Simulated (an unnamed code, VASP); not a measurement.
**HgOs: VASP beside the unnamed code**

```xyz
2
Lattice="2.8740 0.0000 0.0000 -1.4370 2.4889 0.0000 0.0000 0.0000 4.8051" Properties=species:S:1:pos:R:3 pbc="T T T"
Hg    1.4370    0.8296    0.0000
Os    0.0000    0.0000    2.4026
```

Alike in both runs: task relaxation of cell and atoms; functional PBE; k mesh 24 × 24 × 12; occupations gaussian, width 0.1 eV; no spin polarisation.

```csv
,VASP,unnamed code
version,VASP 6.6.1,unnamed code
potentials or method,"VASP PAW PBE potentials, release 64 (Hg, Os)","scalar-relativistic, plane waves, PAW"
plane-wave cutoff (eV),600,420
valence electrons in the cell,20,36
```

VASP gave:

| Item | Value |
| --- | --- |
| gap on the k mesh at the Fermi level, each at its own relaxed structure (eV) | none |
| relaxed volume (Å³/atom) | 17.27 |
| relaxed length of the cell vector where the two differ most in proportion (Å) | 4.796 |

Question: What did the unnamed code give for the same quantities?

Answer: gap on the k mesh at the Fermi level, each at its own relaxed structure (eV): none; relaxed volume (Å³/atom): 17.17; relaxed length of the cell vector where the two differ most in proportion (Å): 4.782.

A gap of «none» marks a metal or a gap that the smearing closes. VASP's potentials hold 20 valence electrons a cell and the unnamed code's 36, so a difference there can come from the potentials and not from the codes.

Spin-orbit coupling is off throughout.

Cost of the runs:

|  | VASP | unnamed code |
| --- | --- | --- |
| wall time | not given | 131 s |
| run on | 1 core | 1 thread |
| processor | Intel Xeon 6975P-C (Granite Rapids) | Arm Neoverse V2 |
| launch command | `mpirun -np 1 vasp_std > vasp.out` | `dft run input.yaml --threads 1 --pin off --max-ram 2560MiB --backend cpu --events-out ev --progress --plain --runs-dir out` |

Each run was timed once on a shared host, so it is rough. The unnamed code's time covers its whole relaxation, of 6 steps. The unnamed code was a development build. These times show the scale of the cost.
